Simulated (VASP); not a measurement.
Crystal: KPrI4.

```
CELL_PARAMETERS angstrom
6.68407 0.00000 0.00000
-3.34203 5.78857 0.00000
0.00000 0.00000 6.14563
ATOMIC_POSITIONS crystal
K 0.66667 0.33333 0.50000
Pr 0.00000 0.00000 0.00000
I 0.45426 0.54574 0.50000
I 0.45426 0.90853 0.50000
I 0.09147 0.54574 0.50000
I 0.00000 0.00000 0.50000
```

The cell was generated, and may not be a known phase.

| Quantity | Value |
| --- | --- |
| Program | VASP 6.6.1 |
| Task | relaxation of cell and atoms |
| Functional | PBE |
| Potentials or basis | VASP PAW PBE potentials, release 64 (K_sv, Pr_3, I), 4f in core |
| Cutoff | 500 eV |
| k mesh | 2 × 2 × 2 |
| Occupations | gaussian, width 0.15 eV |
| Spin | no spin polarisation |

At the start: pressure 25.5 GPa; volume 39.63 Å³/atom.

Question: Where does the relaxation end?

Answer: Over 18 steps the energy falls by 2418.8 meV/atom and the volume is 73.88 Å³/atom (+86.4 %); space group P-6m2 (No. 187, to 0.1 Å) before and after.

Step by step:
| step | energy change (eV) | largest force (eV/Å) | pressure (GPa) | volume (Å³) |
| --- | --- | --- | --- | --- |
| 1 | 0.0000 | 9.6668 | 25.52 | 237.78 |
| 2 | -13.7537 | 1.3092 | 0.33 | 503.77 |
| 3 | -13.7569 | 1.2688 | 0.30 | 509.34 |
| 4 | -14.0645 | 0.7091 | 0.15 | 516.71 |
| 5 | -14.1140 | 0.4556 | 0.17 | 520.75 |
| 6 | -14.1802 | 0.3437 | -0.16 | 530.02 |
| 7 | -14.1973 | 0.2533 | -0.41 | 538.38 |
| 8 | -14.2574 | 0.2203 | -0.43 | 526.31 |
| 9 | -14.4172 | 0.0958 | -0.43 | 491.04 |
| 10 | -14.3285 | 0.7820 | 0.28 | 424.64 |
| 11 | -14.4724 | 0.0296 | -0.35 | 473.68 |
| 12 | -14.4879 | 0.2488 | -0.14 | 447.21 |
| 13 | -14.4969 | 0.0910 | -0.27 | 459.49 |
| 14 | -14.4977 | 0.1156 | -0.25 | 457.27 |
| 15 | -14.5088 | 0.0044 | 0.11 | 440.52 |
| 16 | -14.5106 | 0.0301 | 0.01 | 444.94 |
| 17 | -14.5107 | 0.0341 | 0.00 | 441.61 |
| 18 | -14.5126 | 0.0015 | 0.00 | 443.26 |

Final structure:
```
K Pr I
1.0
     9.28830    0.00000    0.00000
    -4.64415    8.04391    0.00000
     0.00000    0.00000    5.93272
K Pr I
1 1 4
Cartesian
  4.6442 2.6813 2.9664
  0.0000 0.0000 0.0000
  1.8922 4.2701 2.9664
  0.0000 7.5475 2.9664
  -1.8922 4.2701 2.9664
  0.0000 0.0000 2.9664
```

Caveat: the k points lie up to 0.53 Å⁻¹ apart in the final cell; the volume moved by over 15 % at a fixed basis, so the end points are rough.

Time and hardware: the PBE cell relaxation behind this (6 atoms in its input) took 10 min on one MPI rank of Intel Xeon 6975P-C (Granite Rapids). The command was `mpirun -np 1 vasp_std > vasp.out`. The host was shared, so the time is rough.
